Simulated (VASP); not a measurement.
TiN, 16 atoms in the cell. The cell holds a slab with vacuum, 16 atoms: a = 6.244 Å, b = 6.244 Å, c = 25.253 Å, α = 90.00°, β = 90.00°, γ = 120.00°. 

* Program: VASP 6.6.1
* Task: single point
* Functional: PBE
* Dispersion: D3(BJ)
* Potentials or basis: VASP PAW PBE potentials, release 64 (Ti_sv, N)
* Cutoff: 520 eV
* k mesh: 6 × 6 × 1
* Occupations: methfessel-paxton, width 0.1 eV
* Spin: no spin polarisation
* Dipole correction: yes
* Further INCAR settings: ALGO = Normal; EDIFF = 1e-06; NBANDS = 82; NELMDL = -8

Potentials or basis: VASP PAW PBE potentials, release 64 (Ti_sv, N).

Command:

```bash
$ cat potpaw_PBE.64/Ti_sv/POTCAR potpaw_PBE.64/N/POTCAR > POTCAR
$ mpirun -np 1 vasp_std > vasp.out
```

Hardware: 1 thread of Intel Xeon 8259CL, on a shared host.

Task: Estimate the wall time of this run.

Result: It took 38 min on 1 thread of Intel Xeon 8259CL, on a shared host, peak memory 1.1 GiB. Counts: scf iterations 37, k points 8.
